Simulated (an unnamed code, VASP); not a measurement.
KI: VASP beside the unnamed code

```
K I
1.0
     0.00000    3.48930    3.52455
     3.48930    0.00000    3.52455
     3.48930    3.48930    0.00000
K I
1 1
Direct
  0.00000 0.00000 0.00000
  0.50000 0.50000 0.50000
```

Change from the starting cell: equal xx and yy strain of -1 %, crystal datasets.

Alike in both runs: task electric field gradients; functional PBEsol; k mesh 8 × 8 × 8; occupations fermi-dirac, width 0.01 eV; no spin polarisation.

|  | VASP | unnamed code |
| --- | --- | --- |
| version | VASP 6.6.1 | unnamed code |
| potentials or method | VASP PAW PBE potentials, release 64 (K_sv, I), cutoff 400 eV | all-electron PAW with datasets made for the crystal, scalar-relativistic |

|  | VASP | unnamed code | unnamed code less VASP |
| --- | --- | --- | --- |
| gap on the k mesh at the Fermi level (eV) | 3.87 | 3.87 | +0.004 |
| pressure (GPa) | 0.1 | 0.0 | -0.04 |
| traceless stress, the component that is largest in VASP (GPa) | -0.18 | -0.17 | +0.003 |
| size of Vzz on the site where it differs most (V/Å²) | 2.5 | 2.4 | -0.10 |

VASP's potentials were made for PBE, not for PBEsol. The unnamed code ran all-electron here, and VASP with PAW potentials.

Neither program's run includes spin-orbit coupling.

Run times:

- unnamed code: 8.5 s of wall time on 1 thread of an Intel Xeon Platinum 8375C (Ice Lake), started by `dft run input.yaml --threads 1 --pin off --max-ram 3072MiB --backend cpu --events-out ev --progress --plain --runs-dir out`.

Each run was timed once on a shared host, so it is rough. A time includes anything else that the run computed. The unnamed code was a development build. These times show the scale of the cost.
